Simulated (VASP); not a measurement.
# SiGe2 (P6/mmm) in VASP: relaxation of cell and atoms with PBE

Aim: the relaxation of cell and atoms of SiGe2 with PBE.

Everything below comes from runs of VASP 6.6.1. Logs are shortened: lines on timing, memory, paths and dates and some standing lists are left out, and cuts for length are marked.

### Step 1. The cell of the first run

Symmetry: P6/mmm, No. 191, hexagonal system. The conventional cell has a = 3.602 Å, b = 3.602 Å, c = 4.122 Å, α = 90.00°, β = 90.00°, γ = 120.00°. Si (site symmetry 6/mmm) has 12 Ge at 2.93 Å and 6 Si at 3.60 Å within 3.9 Å. Ge (site symmetry -6m2) has 3 Ge at 2.08 Å within 2.8 Å.

The cell was generated, and may not be a known phase.

### Step 2. Relaxation of cell and atoms, PBE

Input file INCAR:

```
SYSTEM = SiGe2
PREC = Accurate
ENCUT = 500
EDIFF = 1E-7
ISMEAR = 0
SIGMA = 0.2
LREAL = .False.
LASPH = .True.
NELM = 120
ALGO = Normal
ISIF = 3
LWAVE = .False.
LCHARG = .False.
GGA = PE
IBRION = 2
NSW = 36
EDIFFG = -0.08
GGA_COMPAT = .False.
NELMIN = 4
```

Input file KPOINTS:

```
Automatic mesh
0
Gamma
  6 6 5
  0 0 0
```

Input file POSCAR:

```
SiGe2
1.0
    3.6023130000      0.0000000000      0.0000000000
   -1.8011565000      3.1196945700      0.0000000000
    0.0000000000      0.0000000000      4.1217441000
Si Ge
1 2
Direct
    0.0000000000      0.0000000000      0.0000000000
    0.6666666700      0.3333333300      0.5000000000
    0.3333333300      0.6666666700      0.5000000000
```

Potentials or basis: VASP PAW PBE potentials, release 64 (Si, Ge_d).

Launch:

```bash
$ cat potpaw_PBE.64/Si/POTCAR potpaw_PBE.64/Ge_d/POTCAR > POTCAR
$ mpirun -np 1 vasp_std > vasp.out
```

OUTCAR:

```text
SYSTEM = SiGe2
   PREC = Accurate
   ENCUT = 500
   EDIFF = 1E-7
   ISMEAR = 0
   LREAL = .False.
   LASPH = .True.
   NELM = 120
   ISIF = 3
   GGA = PE
   IBRION = 2
   NSW = 36
   EDIFFG = -0.08
   NELMIN = 4

 ion  position               nearest neighbor table
   1  0.000  0.000  0.000-   2 2.93   3 2.93   2 2.93   3 2.93   3 2.93   3 2.93   2 2.93   2 2.93
                             2 2.93   2 2.93   3 2.93   3 2.93
   2  0.667  0.333  0.500-   3 2.08   3 2.08   3 2.08   1 2.93   1 2.93   1 2.93   1 2.93   1 2.93
                             1 2.93
   3  0.333  0.667  0.500-   2 2.08   2 2.08   2 2.08   1 2.93   1 2.93   1 2.93   1 2.93   1 2.93
                             1 2.93

  LATTYP: Found a hexagonal cell.
 ALAT       =     3.6023130000
 C/A-ratio  =     1.1441937722

  Lattice vectors:

 A1 = (   3.6023130000,   0.0000000000,   0.0000000000)
 A2 = (  -1.8011565000,   3.1196945700,   0.0000000000)
 A3 = (   0.0000000000,   0.0000000000,   4.1217441000)

Analysis of symmetry for initial positions (statically):
=====================================================================
 Subroutine PRICEL returns:
 Original cell was already a primitive cell.

 Routine SETGRP: Setting up the symmetry group for a
 hexagonal supercell.

 Subroutine GETGRP returns: Found 24 space group operations
 (whereof 24 operations were pure point group operations)
 out of a pool of 24 trial point group operations.

The static configuration has the point symmetry D_6h.

Analysis of symmetry for dynamics (positions and initial velocities):
=====================================================================
 Subroutine PRICEL returns:
 Original cell was already a primitive cell.

 Routine SETGRP: Setting up the symmetry group for a
 hexagonal supercell.

 Subroutine GETGRP returns: Found 24 space group operations
 (whereof 24 operations were pure point group operations)
 out of a pool of 24 trial point group operations.

The dynamic configuration has the point symmetry D_6h.

 Subroutine INISYM returns: Found 24 space group operations
 (whereof 24 operations are pure point group operations),
 and found     1 'primitive' translations

----------------------------------------------------------------------------------------

                                     Primitive cell

  volume of cell :      46.3206

  direct lattice vectors                    reciprocal lattice vectors
     3.602313000  0.000000000  0.000000000     0.277599420  0.160272100  0.000000000
    -1.801156500  3.119694570  0.000000000     0.000000000  0.320544200  0.000000000
     0.000000000  0.000000000  4.121744100     0.000000000  0.000000000  0.242615741

  length of vectors
     3.602313000  3.602313000  4.121744100     0.320544200  0.320544200  0.242615741

  position of ions in fractional coordinates (direct lattice)
     0.000000000  0.000000000  0.000000000
     0.666666670  0.333333330  0.500000000
     0.333333330  0.666666670  0.500000000

  ion indices of the primitive-cell ions
   primitive index   ion index
                 1           1
                 2           2
                 3           3

----------------------------------------------------------------------------------------

 KPOINTS: Automatic mesh

Automatic generation of k-mesh.
 Grid dimensions read from file:
 generate k-points for:    6    6    5

 Generating k-lattice:

  Cartesian coordinates                     Fractional coordinates (reciprocal lattice)
     0.046266570  0.026712017  0.000000000     0.166666667  0.000000000  0.000000000
     0.000000000  0.053424033  0.000000000     0.000000000  0.166666667  0.000000000
     0.000000000  0.000000000  0.048523148     0.000000000  0.000000000  0.200000000

  Length of vectors
     0.053424033  0.053424033  0.048523148

  Shift w.r.t. Gamma in fractional coordinates (k-lattice)
     0.000000000  0.000000000  0.000000000

 Subroutine IBZKPT returns following result:
 ===========================================

 Found     21 irreducible k-points:

 Following reciprocal coordinates:
            Coordinates               Weight
  0.000000  0.000000  0.000000      1.000000
  0.166667  0.000000  0.000000      6.000000
  0.333333  0.000000  0.000000      6.000000
  0.500000 -0.000000  0.000000      3.000000
  0.166667  0.166667  0.000000      6.000000
  0.333333  0.166667  0.000000     12.000000
[... 13 lines left out ...]
  0.333333  0.166667  0.400000     24.000000
  0.333333  0.333333  0.400000      4.000000
   k-points           NKPTS =     21   k-points in BZ     NKDIM =     21   number of bands    NBANDS=     20
   number of dos      NEDOS =    301   number of ions     NIONS =      3
   total plane-waves  NPLWV =  23520
   dimension x,y,z NGX =    28 NGY =   28 NGZ =   30
   dimension x,y,z NGXF=    56 NGYF=   56 NGZF=   60
   ions per type =               1   2
   NGX,Y,Z   is equivalent  to a cutoff of  12.92, 12.92, 12.10 a.u.
   NGXF,Y,Z  is equivalent  to a cutoff of  25.84, 25.84, 24.20 a.u.
 SYSTEM =  SiGe2
   PREC   = accura    normal or accurate (medium, high low for compatibility)
   ISTART =      0    job   : 0-new  1-cont  2-samecut
   ICHARG =      2    charge: 1-file 2-atom 10-const
   ISPIN  =      1    spin polarized calculation?
   LNONCOLLINEAR =      F non collinear calculations
   LSORBIT =      F    spin-orbit coupling
   LASPH  =      T    aspherical Exc in radial PAW
   ENCUT  =  500.0 eV  36.75 Ry    6.06 a.u.   6.57  6.57  7.51*2*pi/ulx,y,z
   NELM   =    120;   NELMIN=  4; NELMDL= -5     # of ELM steps
   EDIFF  = 0.1E-06   stopping-criterion for ELM
   LREAL  =      F    real-space projection
   EDIFFG = -.8E-01   stopping-criterion for IOM
   NSW    =     36    number of steps for IOM
   IBRION =      2    ionic relax: 0-MD 1-quasi-New 2-CG
   NFREE  =      1    steps in history (QN), initial steepest desc. (CG)
   ISIF   =      3    stress and relaxation
   ISYM   =      2    0-nonsym 1-usesym 2-fastsym
   POTIM  = 0.5000    time-step for ionic-motion
   TEBEG  =    0.0;   TEEND  =   0.0 temperature during run
   PSTRESS=    0.0 pullay stress
   NELECT =      32.0000    total number of electrons
   NUPDOWN=      -1.0000    fix difference up-down
   EMIN   =  10.00;   EMAX   =-10.00  energy-range for DOS
   EFERMI =   0.00;   METHOD = LEGACY
   ISMEAR =     0;   SIGMA  =   0.20  broadening in eV -4-tet -1-fermi 0-gaus
   EFERMI_NEDOS =   21; number of points for ismear=-14 and -15
   IALGO  =     38    algorithm
   IMIX   =      4    mixing-type and parameters
     AMIX     =   0.40;   BMIX     =  1.00
     AMIX_MAG =   1.60;   BMIX_MAG =  1.00
  volume/ion in A,a.u.               =      15.44       104.20
  Fermi-wavevector in a.u.,A,eV,Ry     =   1.447216  2.734841 28.496500  2.094434
  Thomas-Fermi vector in A             =   2.565196
   LORBIT       =      0    0 simple, 1 ext, 2 COOP (PROOUT), +10 PAW based schemes
   GGA     = PE    functional components
   LHFCALC =     F    Hartree Fock is set to
   AEXX    =    0.0000 exact exchange contribution
   IVDW    =     0    specifies the selected vdW correction
   LEPSILON=     F    determine dielectric tensor
   LRPA    =     F    only Hartree local field effects (RPA)
 conjugate gradient relaxation of ions
 non-spin polarized calculation
 Gauss-broadening in eV      SIGMA  =   0.20
  energy-cutoff  :      500.00
  volume of cell :       46.32
 maximum number of plane-waves:      1197
 NGX is ok and might be reduce to    28
   NGX = 13   NGY = 13   NGZ = 15

--------------------------------------- Ionic step        1  -------------------------------------------

 number of electron      32.0000024 magnetization

 Free energy of the ion-electron system (eV)
  ---------------------------------------------------
  ext. energy  EPLUGINS =         0.00000000
  ---------------------------------------------------
  free energy    TOTEN  =        -9.15347186 eV

  energy without entropy =       -9.11923653  energy(sigma->0) =       -9.13635419

------------------------ aborting loop because EDIFF is reached ----------------------------------------

  FORCE on cell =-STRESS in cart. coord.  units (eV):
  Direction    XX          YY          ZZ          XY          YZ          ZX
  --------------------------------------------------------------------------------------
  -------------------------------------------------------------------------------------
  Total       19.8621228     19.8621228      4.4017292      0.0000000      0.0000000      0.0000000
  in kB      687.0078465    687.0078464    152.2507208      0.0000000      0.0000000      0.0000000
  external PRESSURE =     508.7554712 kB  Pullay stress =       0.0000000 kB
[... 24 lines left out ...]
--------------------------------------- Ionic step        2  -------------------------------------------

 number of electron      31.9999994 magnetization

 E-fermi :   3.0257     XC(G=0):  -8.9623

 val. band max:        3.0163975599   @ k =   0.3333   0.1667   0.4000
 cond. band min:       3.1933052758   @ k =   0.3333   0.1667   0.2000
 fundamental gap:      0.1769077158
 Fermi energy:         3.0257100766

 k-point     1 :       0.0000    0.0000    0.0000
  band No.  band energies     occupation
      1     -21.6853      2.00000
      2     -21.6500      2.00000
      3     -21.6500      2.00000
      4     -21.6335      2.00000
      5     -21.6335      2.00000
      6     -21.6073      2.00000
[... 539 lines left out ...]
  FREE ENERGIE OF THE ION-ELECTRON SYSTEM (eV)
  ---------------------------------------------------
  free  energy   TOTEN  =       -11.9462768300 eV

  energy  without entropy=      -11.9039779150  energy(sigma->0) =      -11.92512737

 E-fermi :   5.0556     XC(G=0):  -9.9553

 val. band max:        4.9822808903   @ k =   0.3333   0.1667   0.2000
 cond. band min:       5.0643159161   @ k =   0.0000   0.0000   0.2000
 fundamental gap:      0.0820350258
 Fermi energy:         5.0555761102

 k-point     1 :       0.0000    0.0000    0.0000
  band No.  band energies     occupation
      1     -19.8419      2.00000
      2     -19.8049      2.00000
      3     -19.8049      2.00000
      4     -19.7811      2.00000
      5     -19.7811      2.00000
      6     -19.6817      2.00000
[... 472 lines left out ...]
     19       8.6187      0.00000
     20       9.7228      0.00000

 E-fermi :  11.3862     XC(G=0): -12.6798

 val. band max:       11.3650914854   @ k =   0.3333   0.1667   0.2000
 cond. band min:      11.7442868855   @ k =   0.3333   0.1667   0.4000
 fundamental gap:      0.3791954001
 Fermi energy:        11.3862127495

 k-point     1 :       0.0000    0.0000    0.0000
  band No.  band energies     occupation
      1     -14.9910      2.00000
      2     -14.9582      2.00000
      3     -13.8304      2.00000
      4     -13.8303      2.00000
      5     -13.7743      2.00000
      6     -13.7743      2.00000
[... 472 lines left out ...]
     19      13.4669      0.00000
     20      19.4137      0.00000

[... ionic steps 4 to 15 ...]

--------------------------------------- Ionic step       16  -------------------------------------------

 number of electron      31.9999963 magnetization

------------------------ aborting loop because EDIFF is reached ----------------------------------------
[... 69 lines left out ...]
--------------------------------------- Ionic step       18  -------------------------------------------

 number of electron      31.9999949 magnetization

 Free energy of the ion-electron system (eV)
  ---------------------------------------------------
  ext. energy  EPLUGINS =         0.00000000
  ---------------------------------------------------
  free energy    TOTEN  =       -13.08081777 eV

  energy without entropy =      -13.06121385  energy(sigma->0) =      -13.07101581

 E-fermi :   7.3290     XC(G=0): -11.1862

 val. band max:        7.2954508709   @ k =   0.3333   0.0000   0.4000
 cond. band min:       7.3799574552   @ k =   0.1667   0.0000   0.4000
 fundamental gap:      0.0845065844
 Fermi energy:         7.3289582810

 k-point     1 :       0.0000    0.0000    0.0000
  band No.  band energies     occupation
      1     -17.3603      2.00000
      2     -17.3014      2.00000
      3     -17.2288      2.00000
      4     -17.2288      2.00000
      5     -17.1815      2.00000
      6     -17.1815      2.00000
[... 502 lines left out ...]
  FREE ENERGIE OF THE ION-ELECTRON SYSTEM (eV)
  ---------------------------------------------------
  free  energy   TOTEN  =       -13.0808177688 eV

  energy  without entropy=      -13.0612138456  energy(sigma->0) =      -13.07101581

 reached required accuracy - stopping structural energy minimisation
```

Run time: 5 min. Hardware: 1 thread of Intel Xeon 8481C, shared host; peak memory 0.17 GiB.

Results:

| Item | Value |
| --- | --- |
| Free energy | -13.0808 eV |
| Relaxed volume | 17.75 Å³/atom |
| Relaxed cell | a = 4.830 Å, b = 4.830 Å, c = 2.636 Å, α = 90.00°, β = 90.00°, γ = 120.00° |
| Space group after relaxing (to 0.1 Å) | P6/mmm (No. 191) |
| Pressure after relaxing | 0.3 GPa |
| Band gap on the k mesh | zero (bands 16 and 17 overlap by 5.20 eV) |

Stress tensor (GPa, compression positive):
```
0.49 0.00 0.00
0.00 0.49 0.00
0.00 0.00 0.00
```

Final structure:
```
CELL_PARAMETERS angstrom
4.83009 0.00000 0.00000
-2.41505 4.18298 0.00000
0.00000 0.00000 2.63587
ATOMIC_POSITIONS crystal
Si 0.00000 0.00000 0.00000
Ge 0.66667 0.33333 0.50000
Ge 0.33333 0.66667 0.50000
```

Caveat: a cell axis changed by over 15 % at a fixed basis, so the end point is rough.

The gap in the log of VASP goes by the Fermi energy; the results here count the filled bands.